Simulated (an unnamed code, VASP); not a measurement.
One calculation of Al, two programs

The input INCAR:

```
SYSTEM = Al
  ALGO = Normal
  EDIFF = 1E-7
  ENCUT = 520
  GGA = PE
  ISIF = 2
  ISMEAR = 0
  LASPH = .True.
  LCHARG = .False.
  LREAL = .False.
  LWAVE = .False.
  NBANDS = 12
  NELM = 100
  PREC = Accurate
  SIGMA = 0.1
```

Contents of KPOINTS:

```
k-points
0
Gamma
  6 6 6
  0 0 0
```

File POSCAR:

```
Al
1.0
    4.0044813180      0.0000000000      0.0000000000
   -2.0022406590      3.4679825503      0.0000000000
    0.0000000000      0.0000000000      3.4135100887
Al
3
Direct
    0.3333333333      0.6666666667      0.5000000000
    0.0000000000      0.0000000000      0.0000000000
    0.6666666667      0.3333333333      0.5000000000
```

Input for the unnamed code:

```yaml
crystal:
  lattice:
    - [4.004481318, 0.0, 0.0]
    - [-2.002240659, 3.4679825503, 0.0]
    - [0.0, 0.0, 3.4135100887]
  atoms:
    - { symbol: Al, position: [0.3333333333, 0.6666666667, 0.5] }
    - { symbol: Al, position: [0.0, 0.0, 0.0] }
    - { symbol: Al, position: [0.6666666667, 0.3333333333, 0.5] }
basis:
  ecutwfc: 420
kpoints:
  mp_grid: { grid: [6, 6, 6] }
hamiltonian:
  xc: pbe
scf:
  occupations: { method: gaussian, width: 0.1 }
  lower_state_search: "off"
output:
  forces: true
  stress: true
  eigenvalues: true
```

Alike in both runs: task single point; functional PBE; k mesh 6 × 6 × 6; occupations gaussian, width 0.1 eV; no spin polarisation.

```csv
,VASP,unnamed code
version,VASP 6.6.1,unnamed code
potentials or method,"VASP PAW PBE potentials, release 64 (Al)","scalar-relativistic, plane waves, PAW"
plane-wave cutoff (eV),520,420
valence electrons in the cell,9,9
```

VASP gave:

```
gap on the k mesh at the Fermi level (eV)                     : none
pressure (GPa)                                                : 19.2
traceless stress, the component that is largest in VASP (GPa) : -21.72
```

Which values does the unnamed code return?

gap on the k mesh at the Fermi level (eV): none; pressure (GPa): 19.2; traceless stress, the component that is largest in VASP (GPa): -21.73.

A gap of «none» marks a metal or a gap that the smearing closes.
